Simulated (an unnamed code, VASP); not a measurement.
TiAl3N4: VASP beside the unnamed code

```xyz
8
Lattice="-2.3382 2.3382 4.6763 2.3382 -2.3382 4.6763 2.3382 2.3382 -4.6763" Properties=species:S:1:pos:R:3 pbc="T T T"
Ti    0.0000    0.0000    4.6763
Al    0.0000    0.0000    0.0000
Al    0.0000    2.3382    2.3382
Al    2.3382    0.0000    2.3382
N     0.0000    0.0000    7.0145
N     0.0000    0.0000    2.3382
N     0.0000    2.3382    0.0000
N     2.3382    0.0000    0.0000
```

Alike in both runs: task single point; functional PBE; k mesh 6 × 6 × 6; occupations gaussian, width 0.1 eV; collinear spin.

|  | VASP | unnamed code |
| --- | --- | --- |
| version | VASP 6.6.1 | unnamed code |
| potentials or method | VASP PAW PBE potentials, release 64 (Ti_sv, Al, N), cutoff 600 eV | scalar-relativistic, plane waves, PAW |
| valence electrons in the cell | 41 | 41 |

```tsv
	VASP	unnamed code	unnamed code less VASP
gap on the k mesh at the Fermi level (eV)	none	none	-
rms of the force components (eV/Å)	0.160	0.158	-0.0021
net moment per atom (μB)	0.12	0.12	0.000
size of the moment on the site where the two differ most (μB)	0.79	0.70	-0.085
```

Site moments also hang on the region over which each program counts them. Atom by atom the forces differ by 0.002 eV/Å (rms over components). A gap of «none» marks a metal or a gap that the smearing closes. With one functional, cell and mesh, what is left measures potentials, basis and numerics.

Run times:

|  | VASP | unnamed code |
| --- | --- | --- |
| wall time | not given | 49 s |
| run on | 1 core | 1 thread |
| processor | Intel Xeon 8259CL | Intel Xeon at 2.5 GHz (Skylake/Cascade Lake) |
| launch command | `mpirun -np 1 vasp_std > vasp.out` | `dft run input.yaml --threads 1 --pin off --max-ram 2560MiB --backend cpu --events-out ev --progress --plain --runs-dir out` |

Each run was timed once on a shared host, so it is rough. A time includes anything else that the run computed. The unnamed code was a development build. These times show the scale of the cost.
